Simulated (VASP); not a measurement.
# W8C8NO in VASP: single point with PBE+D3(BJ)

Aim: the single point of W8C8NO with PBE+D3(BJ).

Everything below comes from runs of VASP 6.6.1. Logs are shortened: lines on timing, memory, paths and dates and some standing lists are left out, and cuts for length are marked.

### 1 The cell of the first run

The cell holds a slab with vacuum, 18 atoms: a = 5.714 Å, b = 5.604 Å, c = 16.123 Å, α = 90.00°, β = 90.00°, γ = 90.00°.

### 2 Single point, PBE+D3(BJ)

File INCAR:

```
ALGO = Normal
EDIFF = 1E-6
ENCUT = 520
GGA = PE
ISIF = 2
ISMEAR = 0
IVDW = 12
LASPH = T
LCHARG = F
LREAL = Auto
LWAVE = F
NBANDS = 92
NELM = 80
PREC = Accurate
SIGMA = 0.05
```

File KPOINTS:

```
k-points
0
Gamma
  4 5 1
```

File POSCAR:

```
W8C8NO
1.0
    5.7136600000      0.0000000000      0.0000000000
    0.0000000000      5.6044600000      0.0000000000
    0.0000000000      0.0000000000     16.1234790000
W C N O
8 8 1 1
Direct
    0.0000000000      0.0000000000      0.0620213541
    0.2476696198      0.0040896001      0.2214020932
    0.0000000000      0.5000000000      0.0620213541
    0.2492983482      0.4938067182      0.2220139338
    0.5000000000      0.0000000000      0.0620213541
    0.7506837999      0.0014054878      0.2123186938
    0.5000000000      0.5000000000      0.0620213541
    0.7515504948      0.4987183422      0.2175758718
    0.4981742001      0.2505636582      0.1606820712
    0.2374031706      0.2517107803      0.3078533485
    0.5011511010      0.7488405663      0.1616535736
    0.2830999744      0.7514094132      0.3218898973
    0.9990571718      0.2501648687      0.1595440413
    0.7695867447      0.3325232047      0.3330832632
    0.9990892003      0.7489435200      0.1631263327
    0.7162384531      0.7752580980      0.3137882959
    0.4989187316      0.7705386424      0.3335085437
    0.7612945117      0.2826932479      0.4026643381
```

Potentials or basis: VASP PAW PBE potentials, release 64 (W_sv, C, N, O).

Started as:

```
> cat potpaw_PBE.64/W_sv/POTCAR potpaw_PBE.64/C/POTCAR potpaw_PBE.64/N/POTCAR potpaw_PBE.64/O/POTCAR > POTCAR
> mpirun -np 1 vasp_std > vasp.out
```

OUTCAR:

```text
EDIFF = 1E-6
   ENCUT = 520
   GGA = PE
   ISIF = 2
   ISMEAR = 0
   IVDW = 12
   LASPH = T
   LREAL = Auto
   NELM = 80
   PREC = Accurate
 IVDW          = 12

 ion  position               nearest neighbor table
   1  0.000  0.000  0.062-  13 2.11  15 2.15   3 2.80   3 2.80   6 2.81   5 2.86   5 2.86   2 2.93

   2  0.248  0.004  0.221-  10 1.97  12 2.16  13 2.22   9 2.22  15 2.22  11 2.25   4 2.74   6 2.84
                             4 2.86   6 2.88   1 2.93   5 2.95
   3  0.000  0.500  0.062-  13 2.11  15 2.15   1 2.80   1 2.80   7 2.86   7 2.86   8 2.88   4 2.95
[... 9 lines left out ...]
   8  0.752  0.499  0.218-  14 2.08  15 2.18  13 2.19  11 2.20  16 2.20   9 2.21   6 2.79   6 2.82
                             4 2.84   4 2.87   3 2.88   7 2.89
   9  0.498  0.251  0.161-   7 2.12   5 2.12   6 2.17   4 2.20   8 2.21   2 2.22
  10  0.237  0.252  0.308-   4 1.94   2 1.97
  11  0.501  0.749  0.162-   7 2.13   5 2.14   6 2.17   8 2.20   4 2.25   2 2.25
  12  0.283  0.751  0.322-  17 1.25   2 2.16   4 2.17
  13  0.999  0.250  0.160-   3 2.11   1 2.11   6 2.16   8 2.19   2 2.22   4 2.22
  14  0.770  0.333  0.333-  18 1.16   8 2.08   6 2.69
  15  0.999  0.749  0.163-   3 2.15   1 2.15   6 2.16   8 2.18   2 2.22   4 2.23
  16  0.716  0.775  0.314-  17 1.28   6 2.08   8 2.20
  17  0.499  0.771  0.334-  12 1.25  16 1.28
  18  0.761  0.283  0.403-  14 1.16

  LATTYP: Found a simple orthorhombic cell.
 ALAT       =     5.6044600000
 B/A-ratio  =     1.0194844820
 C/A-ratio  =     2.8769014321

  Lattice vectors:

 A1 = (   0.0000000000,  -5.6044600000,   0.0000000000)
 A2 = (   5.7136600000,   0.0000000000,   0.0000000000)
 A3 = (   0.0000000000,   0.0000000000,  16.1234790000)

Analysis of symmetry for initial positions (statically):
=====================================================================
 Subroutine PRICEL returns:
 Original cell was already a primitive cell.

 Routine SETGRP: Setting up the symmetry group for a
 simple orthorhombic supercell.

 Subroutine GETGRP returns: Found  1 space group operations
 (whereof  1 operations were pure point group operations)
 out of a pool of  8 trial point group operations.

The static configuration has the point symmetry C_1 .

Analysis of symmetry for dynamics (positions and initial velocities):
=====================================================================
 Subroutine PRICEL returns:
 Original cell was already a primitive cell.

 Routine SETGRP: Setting up the symmetry group for a
 simple orthorhombic supercell.

 Subroutine GETGRP returns: Found  1 space group operations
 (whereof  1 operations were pure point group operations)
[... 128 lines left out ...]
   POTIM  = 0.5000    time-step for ionic-motion
   TEBEG  =    0.0;   TEEND  =   0.0 temperature during run
   PSTRESS=    0.0 pullay stress
   NELECT =     155.0000    total number of electrons
   NUPDOWN=      -1.0000    fix difference up-down
   EMIN   =  10.00;   EMAX   =-10.00  energy-range for DOS
   EFERMI =   0.00;   METHOD = LEGACY
   ISMEAR =     0;   SIGMA  =   0.05  broadening in eV -4-tet -1-fermi 0-gaus
   EFERMI_NEDOS =   21; number of points for ismear=-14 and -15
   IALGO  =     38    algorithm
   IMIX   =      4    mixing-type and parameters
     AMIX     =   0.40;   BMIX     =  1.00
     AMIX_MAG =   1.60;   BMIX_MAG =  1.00
  volume/ion in A,a.u.               =      28.68       193.57
  Fermi-wavevector in a.u.,A,eV,Ry     =   1.096183  2.071486 16.348996  1.201617
  Thomas-Fermi vector in A             =   2.232520
   LORBIT       =      0    0 simple, 1 ext, 2 COOP (PROOUT), +10 PAW based schemes
   GGA     = PE    functional components
   LHFCALC =     F    Hartree Fock is set to
   AEXX    =    0.0000 exact exchange contribution
   IVDW    =    12    specifies the selected vdW correction
   LEPSILON=     F    determine dielectric tensor
   LRPA    =     F    only Hartree local field effects (RPA)
 non-spin polarized calculation
 Gauss-broadening in eV      SIGMA  =   0.05
  energy-cutoff  :      520.00
  volume of cell :      516.31
 maximum number of plane-waves:     13955
   NGX = 21   NGY = 21   NGZ = 59

 number of electron     154.9999996 magnetization

 Free energy of the ion-electron system (eV)
  ---------------------------------------------------
  ext. energy  EPLUGINS =         0.00000000
  ---------------------------------------------------
  free energy    TOTEN  =      -173.16675111 eV

  energy without entropy =     -173.15410665  energy(sigma->0) =     -173.16042888

 E-fermi :   0.5560     XC(G=0):  -6.1680

 val. band max:        0.5514783534   @ k =   0.5000   0.2000   0.0000
 cond. band min:       0.5592268459   @ k =   0.2500   0.2000   0.0000
 fundamental gap:      0.0077484926
 Fermi energy:         0.5560336276

 k-point     1 :       0.0000    0.0000    0.0000
  band No.  band energies     occupation
      1     -73.7556      2.00000
      2     -73.7042      2.00000
      3     -73.6820      2.00000
      4     -73.6364      2.00000
      5     -73.6231      2.00000
      6     -73.6210      2.00000
[... 1001 lines left out ...]
     88       1.7143      0.00000
     89       1.7979      0.00000
 [bands above 89 left out]

------------------------ aborting loop because EDIFF is reached ----------------------------------------

 Edisp (eV)   -4.66459

 E8    (eV) :    -2.1649

  FORCE on cell =-STRESS in cart. coord.  units (eV):
  Direction    XX          YY          ZZ          XY          YZ          ZX
  --------------------------------------------------------------------------------------
  -------------------------------------------------------------------------------------
  Total      -8.23438     0.37698     1.45457    -0.11529    -0.21432     0.17255
  in kB     -25.55257     1.16984     4.51376    -0.35776    -0.66507     0.53544
  external pressure =       -6.62 kB  Pullay stress =        0.00 kB

 VOLUME and BASIS-vectors are now :
 -----------------------------------------------------------------------------
  energy-cutoff  :      520.00
  volume of cell :      516.31
      direct lattice vectors                 reciprocal lattice vectors
     5.713660000  0.000000000  0.000000000     0.175019165  0.000000000  0.000000000
     0.000000000  5.604460000  0.000000000     0.000000000  0.178429322  0.000000000
     0.000000000  0.000000000 16.123479000     0.000000000  0.000000000  0.062021354

 POSITION                                       TOTAL-FORCE (eV/Angst)
 -----------------------------------------------------------------------------------
      0.00000      0.00000      1.00000         0.198349     -0.239880     -0.072384
      1.41510      0.02292      3.56977        -0.008541     -0.016067     -0.012237
      0.00000      2.80223      1.00000         0.144451      0.164152      0.219603
      1.42441      2.76752      3.57964        -0.019320      0.028581     -0.021470
      2.85683      0.00000      1.00000        -0.291512     -0.280949     -0.373943
      4.28915      0.00788      3.42332         0.005157      0.020099      0.019576
[... 10 lines left out ...]
      2.85065      4.31845      5.37732        -0.083980     -0.049352     -0.081685
      4.34978      1.58434      6.49235        -0.015917     -0.207972      0.761583
 -----------------------------------------------------------------------------------
    total drift:                               -0.003962      0.001959     -0.006671

  FREE ENERGIE OF THE ION-ELECTRON SYSTEM (eV)
  ---------------------------------------------------
  free  energy   TOTEN  =      -177.8313380542 eV

  energy  without entropy=     -177.8186935880  energy(sigma->0) =     -177.82501582
```

OSZICAR:

```text
N       E                     dE             d eps       ncg     rms          rms(c)
DAV:   1     0.180518427095E+04    0.18052E+04   -0.89504E+04  2384   0.158E+03
DAV:   2    -0.681329970231E+02   -0.18733E+04   -0.18357E+04  2348   0.472E+02
DAV:   3    -0.193079627302E+03   -0.12495E+03   -0.12173E+03  2464   0.118E+02
[... 21 lines left out ...]
DAV:  25    -0.173166676828E+03   -0.74141E-04   -0.23023E-06  1528   0.633E-03    0.192E-03
DAV:  26    -0.173166725788E+03   -0.48960E-04   -0.15309E-06  1520   0.321E-03    0.116E-03
DAV:  27    -0.173166744090E+03   -0.18303E-04   -0.67372E-07  1376   0.202E-03    0.670E-04
DAV:  28    -0.173166750339E+03   -0.62482E-05   -0.38240E-07  1352   0.133E-03    0.271E-04
DAV:  29    -0.173166751113E+03   -0.77420E-06   -0.54219E-08  1160   0.686E-04
   1 F= -.17783134E+03 E0= -.17782502E+03  d E =-.126445E-01
```

stdout:

```text
POSCAR found type information on POSCAR W C N O
 POSCAR found :  4 types and      18 ions
 scaLAPACK will be used
 LDA part: xc-table for (Slater+PW92), standard interpolation
 POSCAR, INCAR and KPOINTS ok, starting setup
 FFT: planning ... GRIDC
 FFT: planning ... GRID_SOFT
 FFT: planning ... GRID
 WAVECAR not read
 entering main loop
```

It took 25 min on 1 thread of Intel Xeon (Emerald Rapids), shared host; peak memory 0.68 GiB.

Results:

```yaml
Free_energy: -177.8313 eV
Largest_force: 0.790 eV/Å
Band_gap_on_the_k_mesh: zero (an odd number of electrons rules out a gap without spin polarisation)
Dispersion_energy_per_atom: -0.259 eV
```

Forces on the atoms (eV/Å):
```
W    0.198 -0.240 -0.072
W   -0.009 -0.016 -0.012
W    0.144  0.164  0.220
W   -0.019  0.029 -0.021
W   -0.292 -0.281 -0.374
W    0.005  0.020  0.020
W   -0.097  0.344 -0.008
W    0.021 -0.045  0.036
C   -0.010  0.001  0.003
C    0.051 -0.018  0.113
C   -0.011  0.003  0.003
C   -0.028  0.019  0.098
C    0.005  0.012  0.009
C    0.024  0.226 -0.754
C    0.001  0.007 -0.016
C    0.116  0.032  0.076
N   -0.084 -0.049 -0.082
O   -0.016 -0.208  0.762
```

Levels at points of the mesh, in eV from the Fermi level:
| k point | band 75 | band 76 | band 77 | band 78 | band 79 | band 80 |
| --- | --- | --- | --- | --- | --- | --- |
| (0.00, 0.00, 0.00) | -0.32 | -0.20 | 0.11 | 0.39 | 0.49 | 0.69 |
| (0.50, 0.00, 0.00) | -0.55 | -0.40 | -0.09 | -0.02 | 0.05 | 0.39 |

Caveat: there is no dipole correction, which matters where the two faces differ; spin-orbit coupling is left out, which moves the levels of the heavy elements; an odd number of electrons without spin polarisation forces a metal; a magnetic or distorted state may lie lower.
